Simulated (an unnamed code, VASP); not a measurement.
Li2B3: VASP beside the unnamed code

```
CELL_PARAMETERS angstrom
3.45642 0.00000 0.00000
-1.72821 2.99335 0.00000
0.00000 0.00000 6.30932
ATOMIC_POSITIONS crystal
Li 0.00000 0.00000 0.27258
Li 0.00000 0.00000 0.72742
B 0.50000 0.00000 0.50000
B 0.00000 0.50000 0.50000
B 0.50000 0.50000 0.50000
```

Alike in both runs: functional PBE; k mesh 6 × 6 × 3; occupations gaussian, width 0.2 eV; no spin polarisation.

The unnamed code relaxed the structure, and its values are those at the end. VASP's run is a single point on that final structure, the one shown.

|  | VASP | unnamed code |
| --- | --- | --- |
| version | VASP 6.6.1 | unnamed code |
| potentials or method | VASP PAW PBE potentials, release 64 (Li_sv, B) | scalar-relativistic, plane waves, PAW |
| plane-wave cutoff (eV) | 750 | 420 |
| valence electrons in the cell | 15 | 15 |

```csv
,VASP,unnamed code,unnamed code less VASP
gap on the k mesh at the Fermi level (eV),none,none,-
pressure (GPa),0.5,0.5,+0.03
rms of the force components (eV/Å),0.012,0.011,-0.0015
```

A gap of «none» marks a metal or a gap that the smearing closes. With one functional, cell and mesh, what is left measures potentials, basis and numerics.

How long it took:

|  | VASP | unnamed code |
| --- | --- | --- |
| wall time | not given | 5.4 s |
| run on | 1 core | 1 thread |
| processor | AMD EPYC 7R13 | Arm Neoverse V1 |
| launch command | `mpirun -np 1 vasp_std > vasp.out` | `dft run input.yaml --threads 1 --pin off --max-ram 2560MiB --backend cpu --events-out ev --progress --plain --runs-dir out` |

Each run was timed once on a shared host, so it is rough. The unnamed code's time covers its whole relaxation, of 6 steps. The unnamed code was a development build. These times show the scale of the cost.
